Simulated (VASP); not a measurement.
## Ir: single point with PBE+U

Crystal: Ir.

```
CELL_PARAMETERS angstrom
2.48219 0.00000 0.00000
0.00000 2.48219 0.00000
0.00000 0.00000 2.48219
ATOMIC_POSITIONS crystal
Ir 0.00000 0.00000 0.00000
```

This isn't the form of Ir at room conditions, which is fcc.

```json
{
 "Program": "VASP 6.6.1",
 "Task": "single point",
 "Functional": "PBE",
 "Potentials or basis": "VASP PAW PBE potentials, release 64 (Ir)",
 "Cutoff": "500 eV",
 "k mesh": "17 × 17 × 17",
 "Occupations": "fermi-dirac, width 0.08 eV",
 "Spin": "no spin polarisation",
 "Hubbard terms": "Ir d U = 6.0 eV",
 "Dipole correction": "no",
 "Further INCAR settings": "ALGO = Normal; EDIFF = 1e-06; NBANDS = 10"
}
```

- Pressure: 0.0 GPa
- Band gap on the k mesh: zero (an odd number of electrons rules out a gap without spin polarisation)

Levels at points of the mesh, in eV from the Fermi level:
```
           k point  band 2  band 3  band 4  band 5  band 6  band 7
(0.00, 0.00, 0.00)   -7.30   -7.30    1.28    1.28    1.28   17.75
```

Eigenvalues of the final occupation matrices:
```csv
site,spin,trace,eigenvalues
site 1 d,1,3.99,0.79 0.79 0.81 0.81 0.81
site 1 d,2,3.99,0.79 0.79 0.81 0.81 0.81
```

Wall time 27 s on 1 thread of Intel Xeon 8481C, with other jobs on the host, peak memory 0.14 GiB.

Caveat: spin-orbit coupling is left out, which moves the levels of the heavy elements; U without spin polarisation on a metal has little footing; the U is typed as a test and isn't derived for this compound.
